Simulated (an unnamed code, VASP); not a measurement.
One calculation of As2Pt, two programs

The input INCAR:

```
PREC = Accurate ; ENCUT = 500
EDIFF = 1E-6 ; ISMEAR = 0
SIGMA = 0.01 ; LREAL = F
LASPH = T ; NELM = 120
ALGO = Normal ; ISIF = 2
LWAVE = F ; LCHARG = F
GGA = PE ; NBANDS = 52
GGA_COMPAT = F
```

File KPOINTS:

```
Automatic mesh
0
Gamma
  4 4 4
```

The input POSCAR:

```
As2Pt
1.0
    6.1763711286      0.0000000000      0.0000000000
    0.0000000000      6.1763711286      0.0000000000
    0.0000000000      0.0000000000      6.1763711286
As Pt
8 4
Direct
    0.3835127539      0.3835127539      0.3835127539
    0.1164872461      0.6164872461      0.8835127539
    0.8835127539      0.1164872461      0.6164872461
    0.6164872461      0.8835127539      0.1164872461
    0.6164872461      0.6164872461      0.6164872461
    0.8835127539      0.3835127539      0.1164872461
    0.1164872461      0.8835127539      0.3835127539
    0.3835127539      0.1164872461      0.8835127539
    0.0000000000      0.0000000000      0.0000000000
    0.5000000000      0.0000000000      0.5000000000
    0.5000000000      0.5000000000      0.0000000000
    0.0000000000      0.5000000000      0.5000000000
```

Input for the unnamed code:

```yaml
crystal:
  lattice:
    - [6.1763711286, 0.0, 0.0]
    - [0.0, 6.1763711286, 0.0]
    - [0.0, 0.0, 6.1763711286]
  atoms:
    - { symbol: As, position: [0.3835127539, 0.3835127539, 0.3835127539] }
    - { symbol: As, position: [0.1164872461, 0.6164872461, 0.8835127539] }
    - { symbol: As, position: [0.8835127539, 0.1164872461, 0.6164872461] }
    - { symbol: As, position: [0.6164872461, 0.8835127539, 0.1164872461] }
    - { symbol: As, position: [0.6164872461, 0.6164872461, 0.6164872461] }
    - { symbol: As, position: [0.8835127539, 0.3835127539, 0.1164872461] }
    - { symbol: As, position: [0.1164872461, 0.8835127539, 0.3835127539] }
    - { symbol: As, position: [0.3835127539, 0.1164872461, 0.8835127539] }
    - { symbol: Pt, position: [0.0, 0.0, 0.0] }
    - { symbol: Pt, position: [0.5, 0.0, 0.5] }
    - { symbol: Pt, position: [0.5, 0.5, 0.0] }
    - { symbol: Pt, position: [0.0, 0.5, 0.5] }
kpoints:
  mp_grid: { grid: [4, 4, 4] }
hamiltonian:
  xc: pbe
scf:
  occupations: { method: fixed }
  n_extra_bands: 7
output:
  forces: true
  stress: true
  eigenvalues: true
```

Alike in both runs: task single point; functional PBE; k mesh 4 × 4 × 4; no spin polarisation.

|  | VASP | unnamed code |
| --- | --- | --- |
| version | VASP 6.6.1 | unnamed code |
| potentials or method | VASP PAW PBE potentials, release 64 (As, Pt) | plane waves, PAW |
| plane-wave cutoff (eV) | 500 | 420 |
| occupations | gaussian, width 0.01 eV | fixed |
| valence electrons in the cell | 80 | 192 |

The unnamed code gave:

| Quantity | Value |
| --- | --- |
| gap on the k mesh at the Fermi level (eV) | 0.11 |
| pressure (GPa) | -6.9 |
| rms of the force components (eV/Å) | 0.036 |

**Question.** What did VASP give for the same quantities?

**Answer.** gap on the k mesh at the Fermi level (eV): 0.10; pressure (GPa): -6.9; rms of the force components (eV/Å): 0.024.

Atom by atom the forces differ by 0.012 eV/Å (rms over components). VASP's potentials hold 80 valence electrons a cell and the unnamed code's 192, so a difference there can come from the potentials and not from the codes.

Spin-orbit coupling is off throughout.

Time and hardware:

|  | unnamed code | VASP |
| --- | --- | --- |
| wall time | 6.6 s | not given |
| run on | 2 threads | 1 core |
| processor | Arm Neoverse V2 | virtual AMD Turin |
| launch command | `dft run input.yaml --threads 2 --pin off --max-ram 3686MiB --backend cpu --events-out ev --progress --plain --runs-dir out` | `mpirun -np 1 vasp_std > vasp.out` |

Each run was timed once on a host shared with other jobs, which can slow it. A run may also have computed things that aren't shown. The unnamed code was a development build.
